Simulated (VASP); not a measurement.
Here is a VASP 6.6.1 calculation.

The input INCAR:

```
SYSTEM = Mg2Sn
ALGO = Normal ; EDIFF = 1E-8
ENCUT = 600 ; GGA = CA
GGA_COMPAT = .False. ; IBRION = 6
ISIF = 3 ; ISMEAR = -1
LASPH = .True. ; LCHARG = .False.
LREAL = .False. ; LWAVE = .False.
NELM = 120 ; NFREE = 2
NSW = 1 ; POTIM = 0.015
PREC = Accurate ; SIGMA = 0.1
```

KPOINTS

```
k-points
0
Gamma
  12 12 12
  0 0 0
```

File POSCAR:

```
Mg2Sn
1.0
    0.0000000000      3.2892713507      3.2892713507
    3.2892713507      0.0000000000      3.2892713507
    3.2892713507      3.2892713507      0.0000000000
Mg Sn
2 1
Direct
    0.2500000000      0.2500000000      0.2500000000
    0.7500000000      0.7500000000      0.7500000000
    0.0000000000      0.0000000000      0.0000000000
```

Potentials or basis: VASP PAW LDA potentials, release 64 (Mg, Sn_d).

The run is started by

```sh
$ cat potpaw_LDA.64/Mg/POTCAR potpaw_LDA.64/Sn_d/POTCAR > POTCAR
$ mpirun -np 1 vasp_std > vasp.out
```

Task: What does it give for the elastic constants C11, C12, C44?

Result: 90, 37, 36 GPa.

Task: Estimate the Voigt bulk modulus.

Result: 55 GPa.

Task: Estimate the highest phonon frequency at Γ.

Result: 233 cm⁻¹.

Phonon frequencies in cm⁻¹ (negative: imaginary):
| q point | frequencies |
| --- | --- |
| (0.000, 0.000, 0.000) | 0 0 0 210 210 210 233 233 233 |

On the elastic constants: the cell is under a pressure of 1.7 GPa, the mean of the first three numbers on the first "in kB" line of OUTCAR. VASP's IBRION = 6 tables leave the pressure out of the nine constants of the upper-left block (C11, C12, …, C33). This is a convention, and it matters only for a stressed cell: the moduli and the test of stability need the slopes of stress against strain, which include it. So 1.7 GPa was added to those nine, and the others, such as C44, are unchanged. That makes C11 90 GPa in place of 89, and the Voigt bulk modulus 55 GPa in place of 53.

Caveat: the cell is under stress, which shifts elastic constants.

The LDA elastic-constant run behind this (3 atoms in its input) took 30 min (wall time) on one MPI rank of AMD EPYC 9R45 (Zen 5). The host was shared, so the time is rough.
